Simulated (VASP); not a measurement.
Input of a VASP 6.6.1 run:

The input INCAR:

```
  PREC = Accurate
  ENCUT = 400
  EDIFF = 1E-6
  ISMEAR = 0
  SIGMA = 0.03
  LREAL = False
  LASPH = True
  NELM = 120
  ALGO = Normal
  ISIF = 2
  LWAVE = False
  LCHARG = False
  LDIPOL = True
  IDIPOL = 3
  DIPOL = 0.5 0.5 0.285
  GGA = PS
  NBANDS = 20
  GGA_COMPAT = False
  NELMDL = -8
```

KPOINTS

```
regular mesh
0
Gamma
  12 12 1
```

POSCAR

```
MoS2
1.0
    3.1405516628      0.0000000000      0.0000000000
   -1.5702758314      2.7197975219      0.0000000000
    0.0000000000      0.0000000000     30.0399999981
S Mo
2 1
Direct
    0.6666666667      0.3333333333      0.2330751589
    0.6666666667      0.3333333333      0.3368316321
    0.3333333333      0.6666666667      0.2849533955
```

Potentials or basis: VASP PAW PBE potentials, release 64 (S, Mo_sv).

Launch:

```console
$ cat potpaw_PBE.64/S/POTCAR potpaw_PBE.64/Mo_sv/POTCAR > POTCAR
$ mpirun -np 1 vasp_std > vasp.out
```

Question: What does it give for the largest force?

Answer: 0.003 eV/Å.

Question: Estimate the band gap on the k mesh.

Answer: 1.81 eV.

Forces in eV/Å, atoms in the order of the input:
```
S    0.000  0.000 -0.003
S    0.000  0.000  0.003
Mo   0.000  0.000  0.000
```

Caveat: the PAW data sets were made with another functional, which shifts forces and pressure a little.

Time and hardware: the PBEsol single point behind this (3 atoms in its input) took 3.7 min (wall time) on one MPI rank of Intel Xeon 8481C. The host was shared with other jobs, which can slow a run.
